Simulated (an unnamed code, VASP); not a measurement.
**InP in VASP and in the unnamed code**

```
In P
1.0
     0.00000    2.95048    2.77692
     2.77692    0.00000    2.77692
     2.77692    2.95048    0.00000
In P
1 1
Direct
  0.00000 0.00000 0.00000
  0.75000 0.75000 0.75000
```

Alike in both runs: task single point; functional LDA; k mesh 12 × 12 × 12; occupations gaussian, width 0.05 eV; no spin polarisation.

|  | VASP | unnamed code |
| --- | --- | --- |
| version | VASP 6.6.1 | unnamed code |
| potentials or method | VASP PAW LDA potentials, release 64 (In_d, P), cutoff 520 eV | scalar-relativistic, plane waves, PAW |
| valence electrons in the cell | 18 | 18 |

The unnamed code gave:

- gap on the k mesh at the Fermi level (eV): 0.89
- least direct gap on the mesh (eV): 0.89
- pressure (GPa): 7.0
- traceless stress, the component that is largest in VASP (GPa): -1.86

Problem. What did VASP give for the same quantities?

Solution. gap on the k mesh at the Fermi level (eV): 0.92; least direct gap on the mesh (eV): 0.92; pressure (GPa): 7.1; traceless stress, the component that is largest in VASP (GPa): -1.85.

LDA's correlation is that of Perdew and Zunger in VASP and of Perdew and Wang (1992) in the unnamed code.

Cost of the runs:

- unnamed code: 5.1 s of wall time on 1 thread of an Intel Xeon 6975P-C (Granite Rapids), started by `dft run input.yaml --threads 1 --pin off --max-ram 2048MiB --backend cpu --events-out ev --progress --plain --runs-dir out`.

Each time is that of a single run on a shared host, so it is rough. A run may also have computed things that aren't shown. The unnamed code was a development build. These times show the scale of the cost.
